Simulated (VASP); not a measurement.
Here is a VASP 6.6.1 calculation.

Contents of INCAR:

```
PREC     = Accurate       # precision mode
ENCUT    = 600            # plane-wave cutoff, eV
EDIFF    = 1E-7           # SCF threshold, eV
ISMEAR   = 0              # smearing method
SIGMA    = 0.2            # smearing width, eV
LREAL    = False          # projectors in reciprocal space
LASPH    = True           # aspherical terms in the spheres
NELM     = 120            # most SCF steps
ALGO     = Normal         # electronic algorithm
ISIF     = 3              # what is computed and relaxed
LWAVE    = False          # write WAVECAR
LCHARG   = False          # write CHGCAR
GGA      = PE             # functional
IBRION   = 2              # ionic algorithm
NSW      = 36             # ionic steps
EDIFFG   = -0.08          # ionic threshold
GGA_COMPAT= False        
NELMIN   = 4
```

The input KPOINTS:

```
regular mesh
0
Gamma
  5 5 7
```

The input POSCAR:

```
MgRe
1.0
    3.7879184800      0.0000000000      0.0000000000
    0.0000000000      3.7879184800      0.0000000000
    0.0000000000      0.0000000000      2.8928591100
Mg Re
1 1
Direct
    0.0000000000      0.0000000000      0.5000000000
    0.5000000000      0.5000000000      0.5000000000
```

Potentials or basis: VASP PAW PBE potentials, release 64 (Mg, Re).

Command:

```console
$ cat potpaw_PBE.64/Mg/POTCAR potpaw_PBE.64/Re/POTCAR > POTCAR
$ mpirun -np 1 vasp_std > vasp.out
```

Estimate the band gap on the k mesh.

zero (an odd number of electrons rules out a gap without spin polarisation).

What does it give for the space group after relaxing (to 0.1 Å)?

P4/mmm (No. 123).

What does it give for the relaxed volume?

18.43 Å³/atom.

Step by step:
```
step  energy change (eV)  largest force (eV/Å)  pressure (GPa)  volume (Å³)
   1              0.0000                0.0000          -10.54        41.51
   2             -0.0420                0.0000           18.00        33.43
   3             -0.4823                0.0000           -1.12        37.04
   4             -0.4835                0.0000           -0.48        36.87
```

Caveat: spin-orbit coupling is left out, which moves the levels of the heavy elements.

Run time: the PBE cell relaxation behind this (2 atoms in its input) took 35 s on one MPI rank of Intel Xeon 8481C. The host was shared with other jobs, which can slow a run.
